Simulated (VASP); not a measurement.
Set up this calculation in VASP 6.6.1, as the native input.

| Property | Result |
| --- | --- |
| Task | single point |
| Functional | LDA |
| Potentials or basis | VASP PAW LDA potentials, release 64 (B, N) |
| Cutoff | 600 eV |
| k mesh | 12 × 12 × 6 |
| Occupations | gaussian, width 0.05 eV |
| Spin | no spin polarisation |
| Dipole correction | no |
| Further INCAR settings | ALGO = Normal; EDIFF = 1e-06; NBANDS = 16 |

The structure of BN lies in POSCAR:

```
BN
1.0
    2.5233274279      0.0000000000      0.0000000000
   -1.2616637140      2.1852656546      0.0000000000
    0.0000000000      0.0000000000      4.1752150364
B N
2 2
Direct
    0.6666666667      0.3333333333      1.0176718777
    0.3333333333      0.6666666667      0.5176718777
    0.6666666667      0.3333333333      0.6252912690
    0.3333333333      0.6666666667      0.1252912690
```

This cell differs from its parent crystal: atoms shifted along a free coordinate, c/a of the conventional cell at fixed volume 1.6546.

One way to write it, as run:

INCAR

```
  PREC = Accurate
  ENCUT = 600
  EDIFF = 1E-6
  ISMEAR = 0
  SIGMA = 0.05
  LREAL = F
  LASPH = T
  NELM = 120
  ALGO = Normal
  ISIF = 2
  LWAVE = F
  LCHARG = F
  GGA = CA
  NBANDS = 16
  GGA_COMPAT = F
```

KPOINTS

```
Automatic mesh
0
Gamma
  12 12 6
```

Potentials or basis: VASP PAW LDA potentials, release 64 (B, N).

Run with:

```sh
$ cat potpaw_LDA.64/B/POTCAR potpaw_LDA.64/N/POTCAR > POTCAR
$ mpirun -np 1 vasp_std > vasp.out
```

Results of the run:

```
Pressure               : 3.0 GPa
Largest force          : 1.543 eV/Å
Band gap on the k mesh : 5.27 eV (least direct gap 7.57 eV)
```

Caveat: the cell stands under pressure; forces of over 1 eV/Å act on the atoms, so gaps and moduli don't describe the material at rest.

Run time: 22 s on 1 thread of Intel(R) Xeon(R) Processor (Emerald Rapids) (shared host), peak memory 0.14 GiB.
